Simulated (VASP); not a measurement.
# InCuO (P4/mmm) in VASP: single point with PBE

Aim: the single point of InCuO with PBE.

Everything below comes from runs of VASP 6.6.1. Logs are shortened: lines on timing, memory, paths and dates and some standing lists are left out, and cuts for length are marked.

**1. The cell of the first run**

The structure is tetragonal, space group P4/mmm (No. 123). Conventional cell: a = 2.936 Å, b = 2.936 Å, c = 5.377 Å, α = 90.00°, β = 90.00°, γ = 90.00°. In (site symmetry 4/mmm) has 2 O at 2.69 Å and 4 In at 2.94 Å and 8 Cu at 3.40 Å within 3.5 Å. Cu (site symmetry 4/mmm) has 4 O at 2.08 Å within 2.7 Å. O (site symmetry 4/mmm) has 4 Cu at 2.08 Å and 2 In at 2.69 Å within 2.7 Å.

The cell was generated, and may not be a known phase.

**2. Single point, PBE, collinear spin**

The input, INCAR:

```
PREC = Accurate
ENCUT = 820
EDIFF = 1E-6
ISMEAR = 0
SIGMA = 0.1
LREAL = F
LASPH = T
NELM = 200
ALGO = Normal
ISIF = 2
LWAVE = F
LCHARG = F
ISPIN = 2
MAGMOM = 0 1 0
LORBIT = 11
LMAXMIX = 4
GGA = PE
NBANDS = 30
GGA_COMPAT = F
```

The input, KPOINTS:

```
regular mesh
0
Gamma
  6 6 4
```

The input, POSCAR:

```
InCuO
1.0
    2.9362760922      0.0000000000      0.0000000000
    0.0000000000      2.9362760922      0.0000000000
    0.0000000000      0.0000000000      5.3766158502
In Cu O
1 1 1
Direct
    0.0000000000      0.0000000000      0.0000000000
    0.5000000000      0.5000000000      0.5000000000
    0.0000000000      0.0000000000      0.5000000000
```

Potentials or basis: VASP PAW PBE potentials, release 64 (In_d, Cu_sv_GW, O).

Run with:

```console
$ cat potpaw_PBE.64/In_d/POTCAR potpaw_PBE.64/Cu_sv_GW/POTCAR potpaw_PBE.64/O/POTCAR > POTCAR
$ mpirun -np 1 vasp_std > vasp.out
```

OUTCAR:

```text
PREC = Accurate
   ENCUT = 820
   EDIFF = 1E-6
   ISMEAR = 0
   LREAL = F
   LASPH = T
   NELM = 200
   ISIF = 2
   ISPIN = 2
   LORBIT = 11
   GGA = PE

 ion  position               nearest neighbor table
   1  0.000  0.000  0.000-   3 2.69   3 2.69
   2  0.500  0.500  0.500-   3 2.08   3 2.08   3 2.08   3 2.08
   3  0.000  0.000  0.500-   2 2.08   2 2.08   2 2.08   2 2.08   1 2.69   1 2.69

  LATTYP: Found a simple tetragonal cell.
 ALAT       =     2.9362760922
 C/A-ratio  =     1.8311002376

  Lattice vectors:

 A1 = (   2.9362760922,   0.0000000000,   0.0000000000)
 A2 = (   0.0000000000,   2.9362760922,   0.0000000000)
 A3 = (   0.0000000000,   0.0000000000,   5.3766158502)

Analysis of symmetry for initial positions (statically):
=====================================================================
 Subroutine PRICEL returns:
 Original cell was already a primitive cell.

 Routine SETGRP: Setting up the symmetry group for a
 simple tetragonal supercell.

 Subroutine GETGRP returns: Found 16 space group operations
 (whereof 16 operations were pure point group operations)
 out of a pool of 16 trial point group operations.

The static configuration has the point symmetry D_4h.

Analysis of symmetry for dynamics (positions and initial velocities):
=====================================================================
 Subroutine PRICEL returns:
 Original cell was already a primitive cell.

 Routine SETGRP: Setting up the symmetry group for a
 simple tetragonal supercell.

 Subroutine GETGRP returns: Found 16 space group operations
 (whereof 16 operations were pure point group operations)
 out of a pool of 16 trial point group operations.

The dynamic configuration has the point symmetry D_4h.

Analysis of structural, dynamic, and magnetic symmetry:
=====================================================================
 Subroutine PRICEL returns:
 Original cell was already a primitive cell.

 Routine SETGRP: Setting up the symmetry group for a
 simple tetragonal supercell.

 Subroutine GETGRP returns: Found 16 space group operations
 (whereof 16 operations were pure point group operations)
 out of a pool of 16 trial point group operations.

The overall configuration has the point symmetry D_4h.

 Subroutine INISYM returns: Found 16 space group operations
 (whereof 16 operations are pure point group operations),
 and found     1 'primitive' translations

----------------------------------------------------------------------------------------

                                     Primitive cell

  volume of cell :      46.3557

  direct lattice vectors                    reciprocal lattice vectors
     2.936276092  0.000000000  0.000000000     0.340567429  0.000000000  0.000000000
     0.000000000  2.936276092  0.000000000     0.000000000  0.340567429  0.000000000
     0.000000000  0.000000000  5.376615850     0.000000000  0.000000000  0.185990599

  length of vectors
     2.936276092  2.936276092  5.376615850     0.340567429  0.340567429  0.185990599

  position of ions in fractional coordinates (direct lattice)
     0.000000000  0.000000000  0.000000000
     0.500000000  0.500000000  0.500000000
     0.000000000  0.000000000  0.500000000

  ion indices of the primitive-cell ions
   primitive index   ion index
                 1           1
                 2           2
                 3           3

----------------------------------------------------------------------------------------

 KPOINTS: regular mesh

Automatic generation of k-mesh.
 Grid dimensions read from file:
 generate k-points for:    6    6    4

 Generating k-lattice:

  Cartesian coordinates                     Fractional coordinates (reciprocal lattice)
     0.056761238  0.000000000  0.000000000     0.166666667  0.000000000  0.000000000
     0.000000000  0.056761238  0.000000000     0.000000000  0.166666667  0.000000000
     0.000000000  0.000000000  0.046497650     0.000000000  0.000000000  0.250000000

  Length of vectors
     0.056761238  0.056761238  0.046497650

  Shift w.r.t. Gamma in fractional coordinates (k-lattice)
     0.000000000  0.000000000  0.000000000

 Subroutine IBZKPT returns following result:
 ===========================================

 Found     30 irreducible k-points:

 Following reciprocal coordinates:
            Coordinates               Weight
  0.000000  0.000000  0.000000      1.000000
  0.166667  0.000000  0.000000      4.000000
  0.333333  0.000000  0.000000      4.000000
  0.500000  0.000000  0.000000      2.000000
  0.166667  0.166667  0.000000      4.000000
  0.333333  0.166667  0.000000      8.000000
[... 16 lines left out ...]
  0.333333  0.000000  0.500000      4.000000
  0.500000  0.000000  0.500000      2.000000
 [... further k-points ...]
   k-points           NKPTS =     30   k-points in BZ     NKDIM =     30   number of bands    NBANDS=     30
   number of dos      NEDOS =    301   number of ions     NIONS =      3
   total plane-waves  NPLWV =  39200
   dimension x,y,z NGX =    28 NGY =   28 NGZ =   50
   dimension x,y,z NGXF=    56 NGYF=   56 NGZF=  100
   ions per type =               1   1   1
   NGX,Y,Z   is equivalent  to a cutoff of  15.85, 15.85, 15.46 a.u.
   NGXF,Y,Z  is equivalent  to a cutoff of  31.71, 31.71, 30.92 a.u.
 SYSTEM =  unknown system
   PREC   = accura    normal or accurate (medium, high low for compatibility)
   ISTART =      0    job   : 0-new  1-cont  2-samecut
   ICHARG =      2    charge: 1-file 2-atom 10-const
   ISPIN  =      2    spin polarized calculation?
   LNONCOLLINEAR =      F non collinear calculations
   LSORBIT =      F    spin-orbit coupling
   LASPH  =      T    aspherical Exc in radial PAW
   ENCUT  =  820.0 eV  60.27 Ry    7.76 a.u.   6.86  6.86 12.55*2*pi/ulx,y,z
   NELM   =    200;   NELMIN=  2; NELMDL= -5     # of ELM steps
   EDIFF  = 0.1E-05   stopping-criterion for ELM
   LREAL  =      F    real-space projection
   EDIFFG = 0.1E-04   stopping-criterion for IOM
   NSW    =      0    number of steps for IOM
   IBRION =     -1    ionic relax: 0-MD 1-quasi-New 2-CG
   NFREE  =      0    steps in history (QN), initial steepest desc. (CG)
   ISIF   =      2    stress and relaxation
   ISYM   =      2    0-nonsym 1-usesym 2-fastsym
   POTIM  = 0.5000    time-step for ionic-motion
   TEBEG  =    0.0;   TEEND  =   0.0 temperature during run
   PSTRESS=    0.0 pullay stress
   NELECT =      38.0000    total number of electrons
   NUPDOWN=      -1.0000    fix difference up-down
   EMIN   =  10.00;   EMAX   =-10.00  energy-range for DOS
   EFERMI =   0.00;   METHOD = LEGACY
   ISMEAR =     0;   SIGMA  =   0.10  broadening in eV -4-tet -1-fermi 0-gaus
   EFERMI_NEDOS =   21; number of points for ismear=-14 and -15
   IALGO  =     38    algorithm
   IMIX   =      4    mixing-type and parameters
     AMIX     =   0.40;   BMIX     =  1.00
     AMIX_MAG =   1.60;   BMIX_MAG =  1.00
  volume/ion in A,a.u.               =      15.45       104.27
  Fermi-wavevector in a.u.,A,eV,Ry     =   1.532152  2.895347 31.939525  2.347489
  Thomas-Fermi vector in A             =   2.639397
   LORBIT       =     11    0 simple, 1 ext, 2 COOP (PROOUT), +10 PAW based schemes
   GGA     = PE    functional components
   LHFCALC =     F    Hartree Fock is set to
   AEXX    =    0.0000 exact exchange contribution
   IVDW    =     0    specifies the selected vdW correction
   LEPSILON=     F    determine dielectric tensor
   LRPA    =     F    only Hartree local field effects (RPA)
 spin polarized calculation
 Gauss-broadening in eV      SIGMA  =   0.10
  energy-cutoff  :      820.00
  volume of cell :       46.36
 maximum number of plane-waves:      2500
 NGX is ok and might be reduce to    28

 number of electron      37.9999989 magnetization      -0.0013463

 number of electron      37.9999989 magnetization       0.0000910

 Free energy of the ion-electron system (eV)
  ---------------------------------------------------
  ext. energy  EPLUGINS =         0.00000000
  ---------------------------------------------------
  free energy    TOTEN  =       -12.31423770 eV

  energy without entropy =      -12.30907375  energy(sigma->0) =      -12.31165572

 E-fermi :   6.7848     XC(G=0): -11.1452

 val. band max:        6.7113580557   @ k =   0.5000   0.3333   0.0000
 cond. band min:       6.7913604164   @ k =   0.5000   0.1667   0.5000
 fundamental gap:      0.0800023607
 Fermi energy:         6.7847616396

 spin component 1

 k-point     1 :       0.0000    0.0000    0.0000
  band No.  band energies     occupation
      1    -105.3978      1.00000
      2     -62.8027      1.00000
      3     -62.8027      1.00000
      4     -62.7642      1.00000
      5     -12.2096      1.00000
      6      -8.4322      1.00000
[... 781 lines left out ...]
     29      21.9020      0.00000
     30      23.7820      0.00000

 [... further k-points ...]

 spin component 2

 k-point     1 :       0.0000    0.0000    0.0000
  band No.  band energies     occupation
      1    -105.3977      1.00000
      2     -62.8027      1.00000
      3     -62.8027      1.00000
      4     -62.7640      1.00000
      5     -12.2097      1.00000
      6      -8.4322      1.00000
[... 781 lines left out ...]
     29      21.9022      0.00000
     30      23.7819      0.00000

 [... further k-points ...]

------------------------ aborting loop because EDIFF is reached ----------------------------------------

  FORCE on cell =-STRESS in cart. coord.  units (eV):
  Direction    XX          YY          ZZ          XY          YZ          ZX
  --------------------------------------------------------------------------------------
  -------------------------------------------------------------------------------------
  Total        0.0142398      0.0142398     -0.0069314      0.0000000     -0.0000000      0.0000000
  in kB        0.4921674      0.4921674     -0.2395678      0.0000000     -0.0000000      0.0000000
  external PRESSURE =       0.2482557 kB  Pullay stress =       0.0000000 kB

 VOLUME and BASIS-vectors are now :
 -----------------------------------------------------------------------------
  energy-cutoff  :      820.00
  volume of cell :       46.36
      direct lattice vectors                 reciprocal lattice vectors
     2.936276092  0.000000000  0.000000000     0.340567429  0.000000000  0.000000000
     0.000000000  2.936276092  0.000000000     0.000000000  0.340567429  0.000000000
     0.000000000  0.000000000  5.376615850     0.000000000  0.000000000  0.185990599

 POSITION                                       TOTAL-FORCE (eV/Angst)
 -----------------------------------------------------------------------------------
      0.00000      0.00000      0.00000         0.000000      0.000000      0.000000
      1.46814      1.46814      2.68831         0.000000      0.000000      0.000000
      0.00000      0.00000      2.68831         0.000000      0.000000      0.000000
 -----------------------------------------------------------------------------------
    total drift:                                0.000000      0.000000      0.000000

  FREE ENERGIE OF THE ION-ELECTRON SYSTEM (eV)
  ---------------------------------------------------
  free  energy   TOTEN  =       -12.3142376967 eV

  energy  without entropy=      -12.3090737484  energy(sigma->0) =      -12.31165572

 total charge

# of ion       s       p       d       f       tot
--------------------------------------------------
    1        0.982   0.524   9.862   0.000  11.368
    2        2.210   6.254   8.937   0.007  17.408
    3        1.573   3.334   0.000   0.000   4.907
--------------------------------------------------
tot          4.765  10.112  18.799   0.007  33.684

 magnetization (x)

# of ion       s       p       d       f       tot
--------------------------------------------------
    1       -0.000  -0.000  -0.000   0.000  -0.000
    2        0.000   0.000  -0.000  -0.000  -0.000
    3       -0.000  -0.000   0.000   0.000  -0.000
--------------------------------------------------
tot          0.000  -0.000  -0.000  -0.000  -0.000
```

Wall time 3.4 min (1 thread of AMD EPYC 7R43 (Zen 3), shared host); peak memory 0.28 GiB.

What came out:

```yaml
Free_energy: -12.3142 eV
Pressure: 0.0 GPa
Band_gap_on_the_k_mesh: zero (filled and empty bands overlap)
Net_moment: 0.00 μB per cell
Valence_electrons_inside_the_program's_atomic_spheres: In 11.37; Cu 17.41; O 4.91
```

Caveat: spin-orbit coupling is left out, which moves the levels of the heavy elements.

The gap in the log of VASP goes by the Fermi energy; the results here count the filled bands.